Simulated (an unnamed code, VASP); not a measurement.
Two plane-wave programs on PbW

INCAR

```
PREC = Accurate
ENCUT = 600
EDIFF = 1E-6
ISMEAR = 0
SIGMA = 0.1
LREAL = F
LASPH = T
NELM = 80
ALGO = Fast
ISIF = 3
LWAVE = F
LCHARG = F
GGA = PE
IBRION = 2
NSW = 100
EDIFFG = -0.01
```

The input KPOINTS:

```
Automatic mesh
0
Gamma
  16 16 16
```

POSCAR

```
PbW
1.0
    0.0000000000      2.8344811033      2.8344811033
    2.8344811033      0.0000000000      2.8344811033
    2.8344811033      2.8344811033      0.0000000000
Pb W
1 1
Direct
    0.0000000000      0.0000000000      0.0000000000
    0.5000000000      0.5000000000      0.5000000000
```

Input for the unnamed code:

```yaml
crystal:
  lattice:
    - [0.0, 2.8344811033, 2.8344811033]
    - [2.8344811033, 0.0, 2.8344811033]
    - [2.8344811033, 2.8344811033, 0.0]
  atoms:
    - { symbol: Pb, position: [0.0, 0.0, 0.0] }
    - { symbol: W, position: [0.5, 0.5, 0.5] }
basis:
  ecutwfc: 420
kpoints:
  mp_grid: { grid: [16, 16, 16] }
hamiltonian:
  xc: pbe
scf:
  occupations: { method: gaussian, width: 0.1 }
output:
  forces: true
  stress: true
  eigenvalues: true
relax:
  adjacent_minimum: "off"
  f_tol: 0.01
  max_steps: 80
  cell: { stress_tol: 0.05 }
```

Alike in both runs: task relaxation of cell and atoms; functional PBE; k mesh 16 × 16 × 16; occupations gaussian, width 0.1 eV; no spin polarisation.

|  | VASP | unnamed code |
| --- | --- | --- |
| version | VASP 6.6.1 | unnamed code |
| potentials or method | VASP PAW PBE potentials, release 64 (Pb_d, W_sv) | scalar-relativistic, plane waves, PAW |
| plane-wave cutoff (eV) | 600 | 420 |
| valence electrons in the cell | 28 | 28 |

|  | VASP | unnamed code | unnamed code less VASP |
| --- | --- | --- | --- |
| gap on the k mesh at the Fermi level, each at its own relaxed structure (eV) | none | none | - |
| relaxed volume (Å³/atom) | 22.85 | 22.83 | -0.019 |
| relaxed length of the cell vector where the two differ most in proportion (Å) | 4.013 | 4.012 | -0.0011 |

A gap of «none» marks a metal or a gap that the smearing closes.

Neither program's run includes spin-orbit coupling.

How long it took:

|  | unnamed code | VASP |
| --- | --- | --- |
| wall time | 13 s | not given |
| run on | 1 thread | 1 core |
| processor | Intel Xeon 6975P-C (Granite Rapids) | Intel Xeon Platinum 8259CL (Skylake/Cascade Lake) |
| launch command | `dft run input.yaml --threads 1 --pin off --max-ram 2560MiB --backend cpu --events-out ev --progress --plain --runs-dir out` | `mpirun -np 1 vasp_std > vasp.out` |

Each run was timed once on a shared host, so it is rough. The unnamed code's time covers its whole relaxation, of 4 steps. The unnamed code was a development build. These times show the scale of the cost.
